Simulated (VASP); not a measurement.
## VN: single point with LDA+U

VN:

```
CELL_PARAMETERS angstrom
0.00000 2.06400 2.06400
2.06400 0.00000 2.06400
4.12800 4.12800 0.00000
ATOMIC_POSITIONS crystal
V 0.00000 0.00000 0.00000
V 0.00000 0.00000 0.50000
N 0.50000 0.50000 0.25000
N 0.50000 0.50000 0.75000
```

- Program: VASP 6.6.1
- Task: single point
- Functional: LDA
- Potentials or basis: VASP PAW LDA potentials, release 64 (V_sv, N)
- Cutoff: 600 eV
- k mesh: 9 × 9 × 9
- Occupations: gaussian, width 0.05 eV
- Spin: collinear spin
- Starting moments: [1.73, 1.73, -0.04, -0.04] μB
- Fixed moment: 4 μB
- Hubbard terms: V d U = 3.0 eV
- Dipole correction: no
- Further INCAR settings: ALGO = Normal; EDIFF = 1e-06; NBANDS = 30

```yaml
Pressure: 13.2 GPa
Net_moment: 4.00 μB per cell
Site_moments: V +1.88; N -0.04 μB
Valence_electrons_inside_the_program's_atomic_spheres: V 11.69; N 3.75
```

Stress tensor (GPa, compression positive):
```
13.21 -0.13  0.13
-0.13 13.21  0.13
 0.13  0.13 13.21
```

Eigenvalues of the final occupation matrices:
| site | spin | trace | eigenvalues |
| --- | --- | --- | --- |
| site 1 d | 1 | 2.53 | 0.32 0.32 0.63 0.63 0.64 |
| site 1 d | 2 | 0.66 | 0.07 0.07 0.07 0.22 0.22 |
| site 2 d | 1 | 2.53 | 0.32 0.32 0.63 0.63 0.64 |
| site 2 d | 2 | 0.66 | 0.07 0.07 0.07 0.22 0.22 |

Run time: 4.5 min on 1 thread of Oxide Virtual Turin-like Processor, with other jobs on the host, peak memory 0.23 GiB.

Caveat: the cell stands under pressure; the total moment is fixed, so each spin has its own Fermi level and the state may be an excited one.
